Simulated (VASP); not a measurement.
Input of a VASP 6.6.1 run:

Contents of INCAR:

```
SYSTEM = Zn
ALGO = Normal
EDIFF = 1E-6
EDIFFG = -0.005
ENCUT = 600
GGA = PE
IBRION = 2
ISIF = 3
ISMEAR = -1
LASPH = .True.
LCHARG = .False.
LREAL = .False.
LWAVE = .False.
NELM = 60
NSW = 60
PREC = Accurate
SIGMA = 0.1
```

KPOINTS

```
k-points
0
Gamma
  9 9 12
  0 0 0
```

The input POSCAR:

```
Zn
1.0
    4.3911210097      0.0000000000      0.0000000000
   -2.1955605049      3.8028223455      0.0000000000
    0.0000000000      0.0000000000      2.7224950260
Zn
3
Direct
    0.0000000000      0.0000000000      0.0000000000
    0.3333333333      0.6666666667      0.5000000000
    0.6666666667      0.3333333333      0.5000000000
```

Potentials or basis: VASP PAW PBE potentials, release 64 (Zn).

Command:

```bash
$ cat potpaw_PBE.64/Zn/POTCAR > POTCAR
$ mpirun -np 1 vasp_std > vasp.out
```

Predict the relaxed volume.

15.66 Å³/atom.

Estimate the band gap on the k mesh.

zero (bands 18 and 19 overlap by 5.23 eV).

Predict the space group after relaxing (to 0.1 Å).

P6/mmm (No. 191).

Step by step:
| step | energy change (eV) | largest force (eV/Å) | pressure (GPa) | volume (Å³) |
| --- | --- | --- | --- | --- |
| 1 | 0.0000 | 0.0000 | 1.96 | 45.46 |
| 2 | -0.0093 | 0.0000 | 0.43 | 46.69 |
| 3 | -0.0095 | 0.0000 | -0.17 | 47.03 |
| 4 | -0.0095 | 0.0000 | -0.07 | 46.93 |
| 5 | -0.0095 | 0.0000 | 0.01 | 46.88 |
| 6 | -0.0096 | 0.0000 | 0.08 | 46.88 |
| 7 | -0.0097 | 0.0000 | 0.05 | 46.89 |
| 8 | -0.0100 | 0.0000 | 0.02 | 46.90 |
| 9 | -0.0103 | 0.0000 | 0.08 | 46.94 |
| 10 | -0.0103 | 0.0000 | 0.11 | 46.95 |
| 11 | -0.0103 | 0.0000 | 0.12 | 46.94 |
| 12 | -0.0103 | 0.0000 | -0.05 | 47.05 |
| 13 | -0.0103 | 0.0000 | -0.05 | 47.01 |
| 14 | -0.0103 | 0.0000 | -0.01 | 46.99 |

Time and hardware: the PBE cell relaxation behind this (3 atoms in its input) took 4.5 min on one MPI rank of AMD EPYC 9R45 (Zen 5). The host was shared with other jobs.
